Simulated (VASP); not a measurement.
The system is Te2Mo.

```
Te Mo
1.0
     7.02804    0.00000    0.00000
     0.00000    7.02804    0.00000
     0.00000    0.00000    4.81826
Te Mo
4 2
Direct
  0.28980 0.00000 0.00000
  0.71020 0.00000 0.00000
  0.00000 0.71020 0.00000
  0.00000 0.28980 0.00000
  0.50000 0.50000 0.30201
  0.50000 0.50000 0.69799
```

The cell was generated, and may not be a known phase.

| Property | Result |
| --- | --- |
| Program | VASP 6.6.1 |
| Task | relaxation of cell and atoms |
| Functional | PBE |
| Potentials or basis | VASP PAW PBE potentials, release 64 (Te, Mo_sv) |
| Cutoff | 600 eV |
| k mesh | 6 × 6 × 8 |
| Occupations | gaussian, width 0.1 eV |
| Spin | no spin polarisation |

At the start: pressure 0.6 GPa; volume 39.66 Å³/atom.

Where does the relaxation end?

Over 10 steps the energy falls by 2.3 meV/atom and the volume is 39.71 Å³/atom (+0.1 %); space group P4/mmm (No. 123, to 0.1 Å) before and after.

Step by step:
```tsv
step	energy change (eV)	largest force (eV/Å)	pressure (GPa)	volume (Å³)
1	0.0000	1.1218	0.60	237.99
2	0.2332	3.5787	-2.13	243.11
3	-0.0128	0.0560	-0.01	238.85
4	-0.0129	0.0536	0.02	238.80
5	-0.0129	0.0537	0.03	238.79
6	-0.0135	0.0271	-0.04	239.01
7	-0.0136	0.0236	-0.06	239.09
8	-0.0138	0.0428	-0.06	238.70
9	-0.0138	0.0660	-0.05	238.56
10	-0.0138	0.0038	0.00	238.26
```

Final structure:
```
Te Mo
1.0
     7.03309    0.00000    0.00000
     0.00000    7.03309    0.00000
     0.00000    0.00000    4.81687
Te Mo
4 2
Direct
  0.29069 0.00000 0.00000
  0.70931 0.00000 0.00000
  0.00000 0.70931 0.00000
  0.00000 0.29069 0.00000
  0.50000 0.50000 0.29951
  0.50000 0.50000 0.70049
```

Caveat: atoms lie so close that the PAW spheres overlap strongly, which falsifies energies and pressures.

The PBE cell relaxation behind this (6 atoms in its input) took 32 min of wall time on one MPI rank of Intel Xeon Platinum 8488C (Sapphire Rapids). Command: `mpirun -np 1 vasp_std > vasp.out`. The host was shared, so the time is rough.
